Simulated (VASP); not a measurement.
# MgS (Imm2) in VASP: a series of runs

MgS is run at these levels: PBEsol; tasks: single point.

All numbers are computed with VASP 6.6.1; they aren't measurements. Logs are shortened: lines on timing, memory, paths and dates and some standing lists are left out, and cuts for length are marked.

### 1 The cell of the first run

The structure is orthorhombic, space group Imm2 (No. 44). Conventional cell: a = 3.901 Å, b = 4.119 Å, c = 5.825 Å, α = 90.00°, β = 90.00°, γ = 90.00°. Mg (site symmetry mm2) has 4 S at 2.43 to 2.52 Å within 3.2 Å. S (site symmetry mm2) has 4 Mg at 2.43 to 2.52 Å within 3.2 Å.

### 2 Single point, PBEsol

Contents of INCAR:

```
SYSTEM = MgS
ALGO = Normal
EDIFF = 1E-6
ENCUT = 600
GGA = PS
GGA_COMPAT = .False.
ISIF = 2
ISMEAR = 0
LASPH = .True.
LCHARG = .False.
LREAL = .False.
LWAVE = .False.
NBANDS = 16
NELM = 120
PREC = Accurate
SIGMA = 0.02
```

Contents of KPOINTS:

```
k-points
0
Gamma
  6 4 6
  0 0 0
```

Contents of POSCAR:

```
MgS
1.0
    4.1189890000      0.0000000000      0.0000000000
    0.0000000000      5.8251301101      0.0000000000
    0.0000000000      0.0000000000      3.9006924950
Mg S
2 2
Direct
    0.0000000000      0.0000000000      0.0000000000
    0.5000000000      0.5000000000      0.4999970000
    0.5000000000      0.2500000000      0.0000000000
    0.0000000000      0.7500000000      0.4999970000
```

Potentials or basis: VASP PAW PBE potentials, release 64 (Mg, S).

Started as:

```sh
$ cat potpaw_PBE.64/Mg/POTCAR potpaw_PBE.64/S/POTCAR > POTCAR
$ mpirun -np 1 vasp_std > vasp.out
```

OUTCAR:

```text
SYSTEM = MgS
   EDIFF = 1E-6
   ENCUT = 600
   GGA = PS
   ISIF = 2
   ISMEAR = 0
   LASPH = .True.
   LREAL = .False.
   NELM = 120
   PREC = Accurate

 ion  position               nearest neighbor table
   1  0.000  0.000  0.000-   4 2.43   4 2.43   3 2.52   3 2.52
   2  0.500  0.500  0.500-   3 2.43   3 2.43   4 2.52   4 2.52
   3  0.500  0.250  0.000-   2 2.43   2 2.43   1 2.52   1 2.52
   4  0.000  0.750  0.500-   1 2.43   1 2.43   2 2.52   2 2.52

  LATTYP: Found a simple orthorhombic cell.
 ALAT       =     3.9006924950
 B/A-ratio  =     1.0559635258
 C/A-ratio  =     1.4933579403

  Lattice vectors:

 A1 = (   0.0000000000,   0.0000000000,   3.9006924950)
 A2 = (   4.1189890000,   0.0000000000,   0.0000000000)
 A3 = (   0.0000000000,   5.8251301101,   0.0000000000)

Analysis of symmetry for initial positions (statically):
=====================================================================
 Subroutine PRICEL returns following result:

  LATTYP: Found a body centered orthorhombic cell.
 ALAT       =     3.9006924950
 B/A-ratio  =     1.0559635258
 C/A-ratio  =     1.4933579403

  Lattice vectors:

 A1 = (  -2.0594945000,  -2.9125650550,  -1.9503345454)
 A2 = (   2.0594945000,  -2.9125650550,   1.9503345454)
 A3 = (  -2.0594945000,   2.9125650550,   1.9503579496)

   2 primitive cells build up your supercell.

 Routine SETGRP: Setting up the symmetry group for a
 simple orthorhombic supercell.

 Subroutine GETGRP returns: Found  4 space group operations
 (whereof  4 operations were pure point group operations)
 out of a pool of  8 trial point group operations.

The static configuration has the point symmetry C_2v.

Analysis of symmetry for dynamics (positions and initial velocities):
=====================================================================
 Subroutine PRICEL returns following result:

  LATTYP: Found a body centered orthorhombic cell.
 ALAT       =     3.9006924950
 B/A-ratio  =     1.0559635258
 C/A-ratio  =     1.4933579403

  Lattice vectors:

 A1 = (  -2.0594945000,  -2.9125650550,  -1.9503345454)
 A2 = (   2.0594945000,  -2.9125650550,   1.9503345454)
 A3 = (  -2.0594945000,   2.9125650550,   1.9503579496)

   2 primitive cells build up your supercell.

 Routine SETGRP: Setting up the symmetry group for a
 simple orthorhombic supercell.

 Subroutine GETGRP returns: Found  4 space group operations
[... 102 lines left out ...]
   NELM   =    120;   NELMIN=  2; NELMDL= -5     # of ELM steps
   EDIFF  = 0.1E-05   stopping-criterion for ELM
   LREAL  =      F    real-space projection
   EDIFFG = 0.1E-04   stopping-criterion for IOM
   NSW    =      0    number of steps for IOM
   IBRION =     -1    ionic relax: 0-MD 1-quasi-New 2-CG
   NFREE  =      0    steps in history (QN), initial steepest desc. (CG)
   ISIF   =      2    stress and relaxation
   ISYM   =      2    0-nonsym 1-usesym 2-fastsym
   POTIM  = 0.5000    time-step for ionic-motion
   TEBEG  =    0.0;   TEEND  =   0.0 temperature during run
   PSTRESS=    0.0 pullay stress
   NELECT =      16.0000    total number of electrons
   NUPDOWN=      -1.0000    fix difference up-down
   EMIN   =  10.00;   EMAX   =-10.00  energy-range for DOS
   EFERMI =   0.00;   METHOD = LEGACY
   ISMEAR =     0;   SIGMA  =   0.02  broadening in eV -4-tet -1-fermi 0-gaus
   EFERMI_NEDOS =   21; number of points for ismear=-14 and -15
   IALGO  =     38    algorithm
   IMIX   =      4    mixing-type and parameters
     AMIX     =   0.40;   BMIX     =  1.00
     AMIX_MAG =   1.60;   BMIX_MAG =  1.00
  volume/ion in A,a.u.               =      23.40       157.90
  Fermi-wavevector in a.u.,A,eV,Ry     =   0.908592  1.716990 11.232142  0.825539
  Thomas-Fermi vector in A             =   2.032536
   LORBIT       =      0    0 simple, 1 ext, 2 COOP (PROOUT), +10 PAW based schemes
   GGA     = PS    functional components
   LHFCALC =     F    Hartree Fock is set to
   AEXX    =    0.0000 exact exchange contribution
   IVDW    =     0    specifies the selected vdW correction
   LEPSILON=     F    determine dielectric tensor
   LRPA    =     F    only Hartree local field effects (RPA)
 non-spin polarized calculation
 Gauss-broadening in eV      SIGMA  =   0.02
  energy-cutoff  :      600.00
  volume of cell :       93.59
 maximum number of plane-waves:      3152
 NGX is ok and might be reduce to    36

 number of electron      16.0000000 magnetization

 Free energy of the ion-electron system (eV)
  ---------------------------------------------------
  ext. energy  EPLUGINS =         0.00000000
  ---------------------------------------------------
  free energy    TOTEN  =       -17.76967307 eV

  energy without entropy =      -17.76967307  energy(sigma->0) =      -17.76967307

 E-fermi :   1.0355     XC(G=0):  -8.4578

 val. band max:        0.9393201450   @ k =   0.0000   0.0000   0.0000
 cond. band min:       3.9355760561   @ k =   0.0000   0.0000   0.0000
 fundamental gap:      2.9962559111
 Fermi energy:         1.0355159175

 k-point     1 :       0.0000    0.0000    0.0000
  band No.  band energies     occupation
      1     -10.3563      2.00000
      2      -9.5311      2.00000
      3      -2.0348      2.00000
      4      -0.2851      2.00000
      5       0.0726      2.00000
      6       0.7543      2.00000
[... 433 lines left out ...]
      3      -2.1049      2.00000
      4      -2.1049      2.00000
      5       0.0461      2.00000
      6       0.0461      2.00000
[... 8 lines left out ...]
     15       9.5386      0.00000
     16       9.5386      0.00000

 [... further k-points ...]

------------------------ aborting loop because EDIFF is reached ----------------------------------------

  FORCE on cell =-STRESS in cart. coord.  units (eV):
  Direction    XX          YY          ZZ          XY          YZ          ZX
  --------------------------------------------------------------------------------------
  -------------------------------------------------------------------------------------
  Total       -2.4567442     -1.3588268      0.5270235      0.0000000      0.0000000      0.0000000
  in kB      -42.0564443    -23.2614452      9.0219946      0.0000000      0.0000000      0.0000000
  external PRESSURE =     -18.7652983 kB  Pullay stress =       0.0000000 kB

 VOLUME and BASIS-vectors are now :
 -----------------------------------------------------------------------------
  energy-cutoff  :      600.00
  volume of cell :       93.59
      direct lattice vectors                 reciprocal lattice vectors
     4.118989000  0.000000000  0.000000000     0.242778021  0.000000000  0.000000000
     0.000000000  5.825130110  0.000000000     0.000000000  0.171669985  0.000000000
     0.000000000  0.000000000  3.900692495     0.000000000  0.000000000  0.256364736

 POSITION                                       TOTAL-FORCE (eV/Angst)
 -----------------------------------------------------------------------------------
      0.00000      0.00000      0.00000        -0.000000      0.276804      0.000000
      2.05949      2.91257      1.95033        -0.000000      0.276804      0.000000
      2.05949      1.45628      0.00000         0.000000     -0.276804      0.000000
      0.00000      4.36885      1.95033         0.000000     -0.276804     -0.000000
 -----------------------------------------------------------------------------------
    total drift:                                0.000000     -0.000435      0.006551

  FREE ENERGIE OF THE ION-ELECTRON SYSTEM (eV)
  ---------------------------------------------------
  free  energy   TOTEN  =       -17.7696730710 eV

  energy  without entropy=      -17.7696730710  energy(sigma->0) =      -17.76967307
```

stdout:

```text
POSCAR found type information on POSCAR MgS
 POSCAR found :  2 types and       4 ions
 scaLAPACK will be used
 -----------------------------------------------------------------------------
|                                                                             |
|                                                                             |
|     You enforced a specific xc type in the INCAR file but a different       |
|     I HOPE YOU KNOW WHAT YOU ARE DOING!                                     |
|                                                                             |
 -----------------------------------------------------------------------------

 LDA part: xc-table for (Slater+PW92), standard interpolation
 POSCAR, INCAR and KPOINTS ok, starting setup
 FFT: planning ... GRIDC
 FFT: planning ... GRID_SOFT
 FFT: planning ... GRID
 WAVECAR not read
 entering main loop
```

Wall time 82 s (1 thread of Intel Xeon 8481C, shared host); peak memory 0.27 GiB.

What came out:

* Free energy: -17.7697 eV
* Pressure: -1.9 GPa
* Largest force: 0.277 eV/Å
* Band gap on the k mesh: 3.00 eV

Forces in eV/Å, atoms in the order of the input:
```
Mg   0.000  0.277  0.000
Mg   0.000  0.277  0.000
S    0.000 -0.277  0.000
S    0.000 -0.277  0.000
```

Caveat: the stress differs along the axes, from -4 to 1 GPa; the PAW data sets were made with another functional, which shifts forces and pressure a little.

### 3 Single point, PBEsol

This run uses another cell than the first one, of 23.35 Å³/atom.

Contents of INCAR:

```
SYSTEM = MgS
PREC = Accurate
ENCUT = 600
EDIFF = 1E-6
ISMEAR = 0
SIGMA = 0.02
LREAL = .False.
LASPH = .True.
NELM = 120
ALGO = Normal
ISIF = 2
LWAVE = .False.
LCHARG = .False.
GGA = PS
NBANDS = 16
GGA_COMPAT = .False.
```

Contents of KPOINTS:

```
regular mesh
0
Gamma
  6 4 6
  0 0 0
```

Contents of POSCAR:

```
MgS
1.0
    4.1189890000      0.0000000000      0.0000000000
    0.0000000000      5.8251301101      0.0000000000
    0.0000000000      0.0000000000      3.8927251543
Mg S
2 2
Direct
    0.0000000000      0.0047754267      0.0000000000
    0.5000000000      0.5047754267      0.5000000000
    0.5000000000      0.2452245733      0.0000000000
    0.0000000000      0.7452245733      0.5000000000
```

Potentials or basis: VASP PAW PBE potentials, release 64 (Mg, S).

Started as:

```sh
$ cat potpaw_PBE.64/Mg/POTCAR potpaw_PBE.64/S/POTCAR > POTCAR
$ mpirun -np 1 vasp_std > vasp.out
```

It took 73 s on 1 thread of Intel Xeon 8481C, shared host; peak memory 0.27 GiB.

It converged, with:

| Quantity | Value |
| --- | --- |
| Free energy | -17.7846 eV |
| Pressure | -2.0 GPa |
| Band gap on the k mesh | 2.92 eV |

Stress tensor (GPa, compression positive):
```
-3.44  0.00  0.00
 0.00 -2.52  0.00
 0.00  0.00 -0.05
```

Levels at points of the mesh, in eV from the valence-band top:
```csv
k point,band 5,band 6,band 7,band 8,band 9,band 10,band 11,band 12
"(0.00, 0.00, 0.00)",-0.88,-0.33,-0.26,0.00,2.92,3.51,5.50,7.24
"(0.50, 0.00, 0.00)",-1.68,-1.68,-0.30,-0.30,6.29,6.29,6.37,6.37
"(0.00, 0.50, 0.00)",-0.90,-0.90,-0.48,-0.48,4.63,4.63,6.29,6.29
"(0.50, 0.50, 0.00)",-0.58,-0.58,-0.28,-0.28,4.76,4.76,7.20,7.20
"(0.00, 0.00, 0.50)",-1.58,-1.58,-0.61,-0.61,5.89,5.89,6.32,6.32
"(0.50, 0.00, 0.50)",-1.26,-1.26,-1.25,-1.25,3.50,3.50,5.24,5.24
"(0.00, 0.50, 0.50)",-0.61,-0.61,-0.60,-0.60,4.57,4.57,7.13,7.13
"(0.50, 0.50, 0.50)",-1.99,-1.99,-1.51,-1.51,5.04,5.04,7.38,7.38
```

Caveat: the PAW data sets were made with another functional, which shifts forces and pressure a little.
